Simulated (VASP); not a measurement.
La3GeI3, 28 atoms in the cell. It takes space group I4_132 (No. 214, cubic). Conventional cell: a = 12.604 Å, b = 12.604 Å, c = 12.604 Å, α = 90.00°, β = 90.00°, γ = 90.00°. Within 4.4 Å of La (site symmetry 2) lie 2 Ge at 3.00 Å and 4 I at 3.28 to 3.31 Å and 7 La at 4.03 to 4.35 Å. Within 4.0 Å of Ge (site symmetry 32) lie 6 La at 3.00 Å. I (site symmetry 2) has 4 La at 3.28 to 3.31 Å and 9 I at 4.12 to 4.63 Å and 3 Ge at 4.54 to 4.62 Å within 4.7 Å. 

* Program: VASP 6.6.1
* Task: electric field gradients
* Functional: PBE
* Potentials or basis: VASP PAW PBE potentials, release 64 (La, Ge_d, I)
* Cutoff: 520 eV
* k mesh: 4 × 4 × 4
* Occupations: fermi-dirac, width 0.05 eV
* Spin: no spin polarisation
* Dipole correction: no
* Further INCAR settings: LREAL = Auto; ALGO = Normal; EDIFF = 1e-08; NBANDS = 156

Potentials or basis: VASP PAW PBE potentials, release 64 (La, Ge_d, I).

Run with:

```sh
$ cat potpaw_PBE.64/La/POTCAR potpaw_PBE.64/Ge_d/POTCAR potpaw_PBE.64/I/POTCAR > POTCAR
$ mpirun -np 4 vasp_std > vasp.out
```

Hardware: 4 MPI ranks on Intel(R) Xeon(R) Platinum 8259CL CPU @ 2.50GHz (Skylake/Cascade Lake), on a shared host.

Question: Estimate the wall time of this run.

Answer: Run time: 39 min on 4 MPI ranks on Intel(R) Xeon(R) Platinum 8259CL CPU @ 2.50GHz (Skylake/Cascade Lake), with other jobs on the host, peak memory 1.7 GiB a rank. Counts: scf iterations 26, k points 8.
